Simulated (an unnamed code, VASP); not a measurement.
# Al: VASP beside the unnamed code

```
Al
1.0
     2.52884    4.38008    0.00000
    -5.05768    0.00000    0.00000
     0.00000    0.00000   29.16364
Al
12
Cartesian
  -1.1014 4.2511 16.5302
  -1.2385 1.4159 16.4754
  1.3696 2.7971 15.8754
  -2.9831 1.3665 18.7297
  -0.3972 2.7497 18.7540
  2.0424 4.1852 18.6297
  -2.1106 2.8028 20.9640
  0.4026 4.2741 20.9629
  0.3931 1.3073 20.9602
  -1.2895 4.2502 23.2688
  -1.2962 1.3254 23.2617
  1.2326 2.7861 23.2381
```

Alike in both runs: task single point; functional PBE; k mesh 9 × 9 × 1; occupations methfessel-paxton of order 1, width 0.1 eV; no spin polarisation.

|  | VASP | unnamed code |
| --- | --- | --- |
| version | VASP 6.6.1 | unnamed code |
| potentials or method | VASP PAW PBE potentials, release 64 (Al) | scalar-relativistic, plane waves, PAW |
| plane-wave cutoff (eV) | 400 | 420 |
| valence electrons in the cell | 36 | 36 |

|  | VASP | unnamed code | unnamed code less VASP |
| --- | --- | --- | --- |
| gap on the k mesh at the Fermi level (eV) | none | none | - |
| rms of the force components (eV/Å) | 0.148 | 0.149 | +0.0004 |

Atom by atom the forces differ by 0.001 eV/Å (rms over components). A gap of «none» marks a metal or a gap that the smearing closes.

How long it took:

- unnamed code: 11 s of wall time on 1 NVIDIA H100 GPU, with 2 threads of an AMD EPYC 7R13 (Zen 3).

Each run was timed once on a shared host, so it is rough. A time includes anything else that the run computed. The unnamed code was a development build. These times show the scale of the cost.
